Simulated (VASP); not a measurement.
Wanted: the native input for a VASP 6.6.1 run.

* Task: single point
* Functional: PBE
* Potentials or basis: VASP PAW PBE potentials, release 64 (Eu)
* Cutoff: 520 eV
* k mesh: 14 × 14 × 14
* Occupations: fermi-dirac, width 0.05 eV
* Spin: collinear spin, ferromagnetic start
* Starting moments: [7.0] μB
* Dipole correction: no
* Further INCAR settings: ALGO = Normal; EDIFF = 1e-06; NBANDS = 18

The structure of Eu lies in POSCAR:

```
Eu
1.0
   -2.1920587954      2.1920587954      2.1920587954
    2.1920587954     -2.1920587954      2.1920587954
    2.1920587954      2.1920587954     -2.1920587954
Eu
1
Direct
    0.0000000000      0.0000000000      0.0000000000
```

These files were run (other wordings do the same):

INCAR

```
  PREC = Accurate
  ENCUT = 520
  EDIFF = 1E-6
  ISMEAR = -1
  SIGMA = 0.05
  LREAL = False
  LASPH = True
  NELM = 150
  ALGO = Normal
  ISIF = 2
  LWAVE = False
  LCHARG = False
  ISPIN = 2
  MAGMOM = 7
  LORBIT = 11
  LMAXMIX = 6
  GGA = PE
  NBANDS = 18
```

KPOINTS

```
Automatic mesh
0
Gamma
  14 14 14
```

Potentials or basis: VASP PAW PBE potentials, release 64 (Eu).

The run is started by

```bash
$ cat potpaw_PBE.64/Eu/POTCAR > POTCAR
$ mpirun -np 1 vasp_std > vasp.out
```

Results of the run:

| Item | Value |
| --- | --- |
| Pressure | -0.3 GPa |
| Net moment | 7.26 μB per cell |
| Site moments | Eu +6.67 μB |
| Valence electrons inside the program's atomic spheres | Eu 14.73 |

Run time: 2.1 min on 1 thread of AMD EPYC 9R45 96-Core Processor (Zen 5), on a shared host, peak memory 0.24 GiB.
